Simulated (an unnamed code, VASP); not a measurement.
## Sr: VASP beside the unnamed code

File INCAR:

```
SYSTEM = Sr
PREC = Accurate ; ENCUT = 520
EDIFF = 1E-6 ; ISMEAR = 0
SIGMA = 0.15 ; LREAL = .False.
LASPH = .True. ; NELM = 100
ALGO = Fast ; ISIF = 2
LWAVE = .False. ; LCHARG = .False.
GGA = PE ; NBANDS = 17
```

KPOINTS

```
regular mesh
0
Gamma
  12 12 6
  0 0 0
```

File POSCAR:

```
Sr
1.0
    4.1183851024      0.0000000000      0.0000000000
   -2.0591925512      3.5666261213      0.0000000000
    0.0000000000      0.0000000000      7.5042481023
Sr
2
Direct
    0.3333333333      0.6666666667      0.2500000000
    0.6666666667      0.3333333333      0.7500000000
```

Input for the unnamed code:

```yaml
crystal:
  lattice:
    - [4.1183851024, 0.0, 0.0]
    - [-2.0591925512, 3.5666261213, 0.0]
    - [0.0, 0.0, 7.5042481023]
  atoms:
    - { symbol: Sr, position: [0.3333333333, 0.6666666667, 0.25] }
    - { symbol: Sr, position: [0.6666666667, 0.3333333333, 0.75] }
basis:
  ecutwfc: 420
kpoints:
  mp_grid: { grid: [12, 12, 6] }
hamiltonian:
  xc: pbe
scf:
  occupations: { method: gaussian, width: 0.15 }
output:
  forces: true
  stress: true
  eigenvalues: true
```

Change from the starting cell: strain +e along x and -e along y +0.0000, strain +e along z and -e/2 along x and y +0.0700.

Alike in both runs: task single point; functional PBE; k mesh 12 × 12 × 6; occupations gaussian, width 0.15 eV; no spin polarisation.

```csv
,VASP,unnamed code
version,VASP 6.6.1,unnamed code
potentials or method,"VASP PAW PBE potentials, release 64 (Sr_sv)","scalar-relativistic, plane waves, PAW"
plane-wave cutoff (eV),520,420
valence electrons in the cell,20,20
```

```csv
,VASP,unnamed code,unnamed code less VASP
gap on the k mesh at the Fermi level (eV),none,none,-
pressure (GPa),0.1,0.1,0.00
"traceless stress, the component that is largest in VASP (GPa)",-1.71,-1.71,+0.003
```

A gap of «none» marks a metal or a gap that the smearing closes.

Cost of the runs:

- unnamed code: 5.4 s of wall time on 1 thread of an Arm Neoverse V1, started by `dft run input.yaml --threads 1 --pin off --max-ram 2048MiB --backend cpu --events-out ev --progress --plain --runs-dir out`.

Each time is that of a single run on a host shared with other jobs, which can slow it. A time includes anything else that the run computed. The unnamed code was a development build.
